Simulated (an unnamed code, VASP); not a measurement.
## Te2Mo in VASP and in the unnamed code

```
Te Mo
1.0
     3.45064    0.00000    0.00000
    -1.72532    2.98834    0.00000
     0.00000    0.00000   21.82000
Te Mo
2 1
Direct
  0.66667 0.33333 0.33400
  0.66667 0.33333 0.50158
  0.33333 0.66667 0.41776
```

Alike in both runs: task single point; functional r2SCAN; dispersion rVV10; k mesh 12 × 12 × 1; occupations gaussian, width 0.04 eV; no spin polarisation.

|  | VASP | unnamed code |
| --- | --- | --- |
| version | VASP 6.6.1 | unnamed code |
| potentials or method | VASP PAW PBE potentials, release 64 (Te, Mo_sv), cutoff 440 eV | scalar-relativistic, plane waves, PAW |
| valence electrons in the cell | 26 | 46 |

```tsv
	VASP	unnamed code	unnamed code less VASP
gap on the k mesh at the Fermi level (eV)	1.34	1.34	-0.005
least direct gap on the mesh (eV)	1.41	1.41	-0.003
rms of the force components (eV/Å)	0.024	0.008	-0.0161
```

VASP's potentials were made for PBE, not for r2SCAN. VASP's potentials hold 26 valence electrons a cell and the unnamed code's 46, so a difference there can come from the potentials and not from the codes.

Spin-orbit coupling is off throughout.

How long it took:

- unnamed code: 30 s of wall time on 2 threads of an Arm Neoverse V1, started by `dft run input.yaml --threads 2 --pin off --max-ram 5120MiB --backend cpu --events-out ev --progress --plain --runs-dir out`.

Each time is that of a single run on a shared host, so it is rough. A run may also have computed things that aren't shown. The unnamed code was a development build. These times show the scale of the cost.
